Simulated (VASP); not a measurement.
# GaP (F-43m) in VASP: single point with PBE

Aim: the single point of GaP with PBE.

Everything below comes from runs of VASP 6.6.1. Logs are shortened: lines on timing, memory, paths and dates and some standing lists are left out, and cuts for length are marked.

## (1) The cell of the first run

Symmetry: F-43m, No. 216, cubic system. Conventional cell: a = 5.592 Å, b = 5.592 Å, c = 5.592 Å, α = 90.00°, β = 90.00°, γ = 90.00°. Ga (site symmetry -43m) has 4 P at 2.42 Å within 3.2 Å. P (site symmetry -43m) has 4 Ga at 2.42 Å within 3.2 Å.

## (2) Single point, PBE

Contents of INCAR:

```
SYSTEM = GaP
ALGO = Normal ; EDIFF = 1E-6
ENCUT = 500 ; GGA = PE
GGA_COMPAT = .False. ; ISIF = 2
ISMEAR = 0 ; LASPH = .True.
LCHARG = .False. ; LREAL = .False.
LWAVE = .False. ; NBANDS = 16
NELM = 120 ; PREC = Accurate
SIGMA = 0.01
```

Contents of KPOINTS:

```
k-points
0
Gamma
  10 10 10
  0 0 0
```

Contents of POSCAR:

```
GaP
1.0
    0.0000000000      2.7958106728      2.7958106728
    2.7958106728      0.0000000000      2.7958106728
    2.7958106728      2.7958106728      0.0000000000
Ga P
1 1
Direct
    0.0000000000      0.0000000000      0.0000000000
    0.2500000000      0.2500000000      0.2500000000
```

Potentials or basis: VASP PAW PBE potentials, release 64 (Ga_d, P).

The run is started by

```console
$ cat potpaw_PBE.64/Ga_d/POTCAR potpaw_PBE.64/P/POTCAR > POTCAR
$ mpirun -np 1 vasp_std > vasp.out
```

OUTCAR:

```text
SYSTEM = GaP
   EDIFF = 1E-6
   ENCUT = 500
   GGA = PE
   ISIF = 2
   ISMEAR = 0
   LASPH = .True.
   LREAL = .False.
   NELM = 120
   PREC = Accurate

 ion  position               nearest neighbor table
   1  0.000  0.000  0.000-   2 2.42   2 2.42   2 2.42   2 2.42
   2  0.250  0.250  0.250-   1 2.42   1 2.42   1 2.42   1 2.42

  LATTYP: Found a face centered cubic cell.
 ALAT       =     5.5916213456

  Lattice vectors:

 A1 = (   0.0000000000,   2.7958106728,   2.7958106728)
 A2 = (   2.7958106728,   0.0000000000,   2.7958106728)
 A3 = (   2.7958106728,   2.7958106728,   0.0000000000)

Analysis of symmetry for initial positions (statically):
=====================================================================
 Subroutine PRICEL returns:
 Original cell was already a primitive cell.

 Routine SETGRP: Setting up the symmetry group for a
 face centered cubic supercell.

 Subroutine GETGRP returns: Found 24 space group operations
 (whereof 24 operations were pure point group operations)
 out of a pool of 48 trial point group operations.

The static configuration has the point symmetry T_d .

Analysis of symmetry for dynamics (positions and initial velocities):
=====================================================================
 Subroutine PRICEL returns:
 Original cell was already a primitive cell.

 Routine SETGRP: Setting up the symmetry group for a
 face centered cubic supercell.

 Subroutine GETGRP returns: Found 24 space group operations
 (whereof 24 operations were pure point group operations)
 out of a pool of 48 trial point group operations.

The dynamic configuration has the point symmetry T_d .

 Subroutine INISYM returns: Found 24 space group operations
 (whereof 24 operations are pure point group operations),
 and found     1 'primitive' translations

----------------------------------------------------------------------------------------

                                     Primitive cell

  volume of cell :      43.7072

  direct lattice vectors                    reciprocal lattice vectors
     0.000000000  2.795810673  2.795810673    -0.178839005  0.178839005  0.178839005
     2.795810673  0.000000000  2.795810673     0.178839005 -0.178839005  0.178839005
     2.795810673  2.795810673  0.000000000     0.178839005  0.178839005 -0.178839005

  length of vectors
     3.953873371  3.953873371  3.953873371     0.309758244  0.309758244  0.309758244

  position of ions in fractional coordinates (direct lattice)
     0.000000000  0.000000000  0.000000000
     0.250000000  0.250000000  0.250000000

  ion indices of the primitive-cell ions
   primitive index   ion index
                 1           1
                 2           2

----------------------------------------------------------------------------------------

 KPOINTS: k-points

Automatic generation of k-mesh.
 Grid dimensions read from file:
 generate k-points for:   10   10   10

 Generating k-lattice:

  Cartesian coordinates                     Fractional coordinates (reciprocal lattice)
    -0.017883901  0.017883901  0.017883901     0.100000000  0.000000000  0.000000000
     0.017883901 -0.017883901  0.017883901     0.000000000  0.100000000  0.000000000
     0.017883901  0.017883901 -0.017883901     0.000000000  0.000000000  0.100000000

  Length of vectors
     0.030975824  0.030975824  0.030975824

  Shift w.r.t. Gamma in fractional coordinates (k-lattice)
     0.000000000  0.000000000  0.000000000

 Subroutine IBZKPT returns following result:
 ===========================================

 Found     47 irreducible k-points:

 Following reciprocal coordinates:
            Coordinates               Weight
  0.000000  0.000000  0.000000      1.000000
  0.100000  0.000000  0.000000      8.000000
  0.200000  0.000000  0.000000      8.000000
  0.300000  0.000000  0.000000      8.000000
  0.400000  0.000000  0.000000      8.000000
  0.500000  0.000000  0.000000      4.000000
[... 16 lines left out ...]
  0.300000  0.300000  0.000000      6.000000
  0.400000  0.300000  0.000000     24.000000
 [... further k-points ...]
   k-points           NKPTS =     47   k-points in BZ     NKDIM =     47   number of bands    NBANDS=     16
   number of dos      NEDOS =    301   number of ions     NIONS =      2
   total plane-waves  NPLWV =  27000
   dimension x,y,z NGX =    30 NGY =   30 NGZ =   30
   dimension x,y,z NGXF=    60 NGYF=   60 NGZF=   60
   ions per type =               1   1
   NGX,Y,Z   is equivalent  to a cutoff of  12.61, 12.61, 12.61 a.u.
   NGXF,Y,Z  is equivalent  to a cutoff of  25.23, 25.23, 25.23 a.u.
 SYSTEM =  GaP
   PREC   = accura    normal or accurate (medium, high low for compatibility)
   ISTART =      0    job   : 0-new  1-cont  2-samecut
   ICHARG =      2    charge: 1-file 2-atom 10-const
   ISPIN  =      1    spin polarized calculation?
   LNONCOLLINEAR =      F non collinear calculations
   LSORBIT =      F    spin-orbit coupling
   LASPH  =      T    aspherical Exc in radial PAW
   ENCUT  =  500.0 eV  36.75 Ry    6.06 a.u.   7.21  7.21  7.21*2*pi/ulx,y,z
   NELM   =    120;   NELMIN=  2; NELMDL= -5     # of ELM steps
   EDIFF  = 0.1E-05   stopping-criterion for ELM
   LREAL  =      F    real-space projection
   EDIFFG = 0.1E-04   stopping-criterion for IOM
   NSW    =      0    number of steps for IOM
   IBRION =     -1    ionic relax: 0-MD 1-quasi-New 2-CG
   NFREE  =      0    steps in history (QN), initial steepest desc. (CG)
   ISIF   =      2    stress and relaxation
   ISYM   =      2    0-nonsym 1-usesym 2-fastsym
   POTIM  = 0.5000    time-step for ionic-motion
   TEBEG  =    0.0;   TEEND  =   0.0 temperature during run
   PSTRESS=    0.0 pullay stress
   NELECT =      18.0000    total number of electrons
   NUPDOWN=      -1.0000    fix difference up-down
   EMIN   =  10.00;   EMAX   =-10.00  energy-range for DOS
   EFERMI =   0.00;   METHOD = LEGACY
   ISMEAR =     0;   SIGMA  =   0.01  broadening in eV -4-tet -1-fermi 0-gaus
   EFERMI_NEDOS =   21; number of points for ismear=-14 and -15
   IALGO  =     38    algorithm
   IMIX   =      4    mixing-type and parameters
     AMIX     =   0.40;   BMIX     =  1.00
     AMIX_MAG =   1.60;   BMIX_MAG =  1.00
  volume/ion in A,a.u.               =      21.85       147.48
  Fermi-wavevector in a.u.,A,eV,Ry     =   1.218002  2.301690 20.184627  1.483528
  Thomas-Fermi vector in A             =   2.353303
   LORBIT       =      0    0 simple, 1 ext, 2 COOP (PROOUT), +10 PAW based schemes
   GGA     = PE    functional components
   LHFCALC =     F    Hartree Fock is set to
   AEXX    =    0.0000 exact exchange contribution
   IVDW    =     0    specifies the selected vdW correction
   LEPSILON=     F    determine dielectric tensor
   LRPA    =     F    only Hartree local field effects (RPA)
 non-spin polarized calculation
 Gauss-broadening in eV      SIGMA  =   0.01
  energy-cutoff  :      500.00
  volume of cell :       43.71
 maximum number of plane-waves:      1123
 NGX is ok and might be reduce to    30

 number of electron      18.0000014 magnetization

 Free energy of the ion-electron system (eV)
  ---------------------------------------------------
  ext. energy  EPLUGINS =         0.00000000
  ---------------------------------------------------
  free energy    TOTEN  =        -9.10710823 eV

  energy without entropy =       -9.10710823  energy(sigma->0) =       -9.10710823

 E-fermi :   3.9955     XC(G=0):  -9.4885

 val. band max:        3.9001505042   @ k =   0.0000   0.0000   0.0000
 cond. band min:       5.1029765502   @ k =   0.0000   0.0000   0.0000
 fundamental gap:      1.2028260460
 Fermi energy:         3.9954854021

 k-point     1 :       0.0000    0.0000    0.0000
  band No.  band energies     occupation
      1     -10.5405      2.00000
      2     -10.5405      2.00000
      3     -10.5405      2.00000
      4     -10.4622      2.00000
      5     -10.4622      2.00000
      6      -8.0413      2.00000
[... 8 lines left out ...]
     15      13.5784      0.00000
     16      13.5784      0.00000

 k-point     2 :       0.1000    0.0000    0.0000
  band No.  band energies     occupation
      1     -10.5467      2.00000
      2     -10.5382      2.00000
      3     -10.5382      2.00000
      4     -10.4622      2.00000
      5     -10.4622      2.00000
      6      -7.9239      2.00000
[... 8 lines left out ...]
     15      13.1429      0.00000
     16      13.1429      0.00000

 k-point     3 :       0.2000    0.0000    0.0000
  band No.  band energies     occupation
      1     -10.5622      2.00000
      2     -10.5324      2.00000
      3     -10.5324      2.00000
      4     -10.4618      2.00000
      5     -10.4618      2.00000
      6      -7.5838      2.00000
[... 8 lines left out ...]
     15      12.7435      0.00000
     16      13.7338      0.00000

 k-point     4 :       0.3000    0.0000    0.0000
  band No.  band energies     occupation
      1     -10.5804      2.00000
      2     -10.5263      2.00000
      3     -10.5263      2.00000
      4     -10.4601      2.00000
      5     -10.4601      2.00000
      6      -7.0670      2.00000
[... 8 lines left out ...]
     15      13.1035      0.00000
     16      13.4380      0.00000

 k-point     5 :       0.4000    0.0000    0.0000
  band No.  band energies     occupation
      1     -10.5944      2.00000
      2     -10.5224      2.00000
      3     -10.5224      2.00000
      4     -10.4577      2.00000
      5     -10.4577      2.00000
      6      -6.5019      2.00000
[... 8 lines left out ...]
     15      14.2399      0.00000
     16      14.2399      0.00000

 k-point     6 :       0.5000    0.0000    0.0000
  band No.  band energies     occupation
      1     -10.5997      2.00000
      2     -10.5212      2.00000
      3     -10.5212      2.00000
      4     -10.4565      2.00000
      5     -10.4565      2.00000
      6      -6.2160      2.00000
[... 8 lines left out ...]
     15      15.3356      0.00000
     16      15.3356      0.00000

 k-point     7 :       0.1000    0.1000    0.0000
  band No.  band energies     occupation
      1     -10.5512      2.00000
      2     -10.5359      2.00000
      3     -10.5359      2.00000
      4     -10.4641      2.00000
      5     -10.4606      2.00000
      6      -7.8847      2.00000
[... 8 lines left out ...]
     15      13.1885      0.00000
     16      13.7300      0.00000

 k-point     8 :       0.2000    0.1000    0.0000
  band No.  band energies     occupation
      1     -10.5639      2.00000
      2     -10.5311      2.00000
      3     -10.5301      2.00000
      4     -10.4657      2.00000
      5     -10.4590      2.00000
      6      -7.6184      2.00000
[... 8 lines left out ...]
     15      13.6084      0.00000
     16      14.1535      0.00000

 k-point     9 :       0.3000    0.1000    0.0000
  band No.  band energies     occupation
      1     -10.5797      2.00000
      2     -10.5260      2.00000
      3     -10.5236      2.00000
      4     -10.4656      2.00000
      5     -10.4572      2.00000
      6      -7.1566      2.00000
[... 8 lines left out ...]
     15      13.7989      0.00000
     16      14.2973      0.00000
[... 172 lines left out ...]
 k-point    19 :       0.5000    0.2000    0.0000
  band No.  band energies     occupation
      1     -10.6056      2.00000
      2     -10.5149      2.00000
      3     -10.5095      2.00000
      4     -10.4680      2.00000
      5     -10.4539      2.00000
      6      -6.0230      2.00000
[... 8 lines left out ...]
     15      15.3711      0.00000
     16      16.1459      0.00000

 k-point    20 :      -0.4000    0.2000    0.0000
  band No.  band energies     occupation
      1     -10.6042      2.00000
      2     -10.5162      2.00000
      3     -10.5109      2.00000
      4     -10.4634      2.00000
      5     -10.4577      2.00000
      6      -5.9401      2.00000
[... 8 lines left out ...]
     15      13.7882      0.00000
     16      16.0727      0.00000

 k-point    21 :      -0.3000    0.2000    0.0000
  band No.  band energies     occupation
      1     -10.5968      2.00000
      2     -10.5183      2.00000
      3     -10.5154      2.00000
      4     -10.4623      2.00000
      5     -10.4600      2.00000
      6      -6.3471      2.00000
[... 8 lines left out ...]
     15      14.4951      0.00000
     16      16.3388      0.00000

 k-point    22 :      -0.2000    0.2000    0.0000
  band No.  band energies     occupation
      1     -10.5853      2.00000
      2     -10.5225      2.00000
      3     -10.5215      2.00000
      4     -10.4646      2.00000
      5     -10.4587      2.00000
      6      -6.8884      2.00000
[... 8 lines left out ...]
     15      14.8122      0.00000
     16      15.5114      0.00000

 k-point    23 :       0.3000    0.3000    0.0000
  band No.  band energies     occupation
      1     -10.6036      2.00000
      2     -10.5082      2.00000
      3     -10.5082      2.00000
      4     -10.4779      2.00000
      5     -10.4512      2.00000
      6      -6.7238      2.00000
[... 8 lines left out ...]
     15      14.8742      0.00000
     16      17.0874      0.00000

 k-point    24 :       0.4000    0.3000    0.0000
  band No.  band energies     occupation
      1     -10.6132      2.00000
      2     -10.5037      2.00000
      3     -10.5022      2.00000
      4     -10.4799      2.00000
      5     -10.4496      2.00000
      6      -6.2629      2.00000
[... 8 lines left out ...]
     15      15.4763      0.00000
     16      17.0981      0.00000

 [... further k-points ...]

------------------------ aborting loop because EDIFF is reached ----------------------------------------

  FORCE on cell =-STRESS in cart. coord.  units (eV):
  Direction    XX          YY          ZZ          XY          YZ          ZX
  --------------------------------------------------------------------------------------
  -------------------------------------------------------------------------------------
  Total       -0.8858784     -0.8858784     -0.8858784     -0.0000000      0.0000000     -0.0000000
  in kB      -32.4736736    -32.4736736    -32.4736736     -0.0000000      0.0000000     -0.0000000
  external PRESSURE =     -32.4736736 kB  Pullay stress =       0.0000000 kB

 VOLUME and BASIS-vectors are now :
 -----------------------------------------------------------------------------
  energy-cutoff  :      500.00
  volume of cell :       43.71
      direct lattice vectors                 reciprocal lattice vectors
     0.000000000  2.795810673  2.795810673    -0.178839005  0.178839005  0.178839005
     2.795810673  0.000000000  2.795810673     0.178839005 -0.178839005  0.178839005
     2.795810673  2.795810673  0.000000000     0.178839005  0.178839005 -0.178839005

 POSITION                                       TOTAL-FORCE (eV/Angst)
 -----------------------------------------------------------------------------------
      0.00000      0.00000      0.00000         0.000000      0.000000      0.000000
      1.39791      1.39791      1.39791        -0.000000     -0.000000     -0.000000
 -----------------------------------------------------------------------------------
    total drift:                               -0.000000     -0.000000     -0.000000

  FREE ENERGIE OF THE ION-ELECTRON SYSTEM (eV)
  ---------------------------------------------------
  free  energy   TOTEN  =        -9.1071082312 eV

  energy  without entropy=       -9.1071082312  energy(sigma->0) =       -9.10710823
```

It took 22 s on 1 thread of Intel Xeon 8481C, shared host; peak memory 0.18 GiB.

What came out:

| Quantity | Value |
| --- | --- |
| Free energy | -9.1071 eV |
| Pressure | -3.2 GPa |
| Band gap on the k mesh | 1.20 eV |

Levels at points of the mesh, in eV from the valence-band top:
```tsv
k point	band 6	band 7	band 8	band 9	band 10	band 11	band 12	band 13
(0.00, 0.00, 0.00)	-11.94	0.00	0.00	0.00	1.20	3.90	3.90	3.90
(0.50, 0.00, 0.00)	-10.12	-6.22	-1.01	-1.01	1.44	4.73	4.73	8.12
(0.50, 0.50, 0.00)	-9.32	-6.41	-2.43	-2.43	1.81	1.88	10.02	10.02
```

Caveat: the cell stands under tension. A k mesh can miss the band edges.
